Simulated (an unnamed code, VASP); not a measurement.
Two plane-wave programs on C

File POSCAR:

```
C
1.0
    0.0000000000      1.7469644787      1.7469644787
    1.7469644787      0.0000000000      1.7469644787
    1.7469644787      1.7469644787      0.0000000000
C
2
Direct
    0.7500000000      0.7500000000      0.7500000000
    0.5000000000      0.5000000000      0.5000000000
```

INCAR.step1

```
SYSTEM = C
ALGO = Normal
EDIFF = 1E-5
ENCUT = 520
GGA = PE
ISIF = 2
ISMEAR = -1
LASPH = .True.
LREAL = .False.
LWAVE = .True.
NBANDS = 11
NELM = 60
PREC = Accurate
SIGMA = 0.05
```

File INCAR.step2:

```
SYSTEM = C
ALGO = Normal
EDIFF = 1E-7
ENCUT = 520
GGA = PE
HFSCREEN = 0.2079
ISIF = 2
ISMEAR = -1
ISTART = 1
LASPH = .True.
LCHARG = .True.
LELF = .True.
LHFCALC = .True.
LREAL = .False.
LVHAR = .True.
LWAVE = .False.
NBANDS = 11
NELM = 60
PREC = Accurate
PRECFOCK = Normal
SIGMA = 0.05
```

Contents of KPOINTS:

```
k-points
0
Gamma
  8 8 8
  0 0 0
```

input

```
crystal:
  lattice:
    - [0.0, 1.7469644787, 1.7469644787]
    - [1.7469644787, 0.0, 1.7469644787]
    - [1.7469644787, 1.7469644787, 0.0]
  atoms:
    - { symbol: C, position: [0.75, 0.75, 0.75] }
    - { symbol: C, position: [0.5, 0.5, 0.5] }
hamiltonian:
  xc: hse06
  pseudopotentials: { kind: paw }
kpoints:
  mp_grid: { grid: [8, 8, 8] }
scf:
  occupations: { method: fermi_dirac, width: 0.05 }
output:
  forces: true
  stress: true
  eigenvalues: true
```

Alike in both runs: task single point; functional HSE06; k mesh 8 × 8 × 8; occupations fermi-dirac, width 0.05 eV; no spin polarisation.

|  | VASP | unnamed code |
| --- | --- | --- |
| version | VASP 6.6.1 | unnamed code |
| potentials or method | VASP PAW PBE potentials, release 64 (C) | unnamed-code PAW |
| plane-wave cutoff (eV) | 520 | 420 |
| valence electrons in the cell | 8 | 8 |

The unnamed code gave:

```
gap on the k mesh at the Fermi level (eV) : 5.44
least direct gap on the mesh (eV)         : 7.17
pressure (GPa)                            : 22.3
```

Problem. What did VASP give for the same quantities?

Solution. gap on the k mesh at the Fermi level (eV): 5.43; least direct gap on the mesh (eV): 7.16; pressure (GPa): 23.5.

With one functional, cell and mesh, what is left measures potentials, basis and numerics.

How long it took:

|  | VASP | unnamed code |
| --- | --- | --- |
| wall time | not given | 16 s |
| run on | 1 core | 2 threads |
| processor | AMD EPYC 9R45 (Zen 5) | AMD EPYC 7R13 (Zen 3) |
| GPUs | none | 1 NVIDIA H100 GPU |
| launch command | `mpirun -np 1 vasp_std > vasp.out` | not recorded |

Each time is that of a single run on a host shared with other jobs, which can slow it. A time includes anything else that the run computed. The unnamed code was a development build. These times show the scale of the cost.
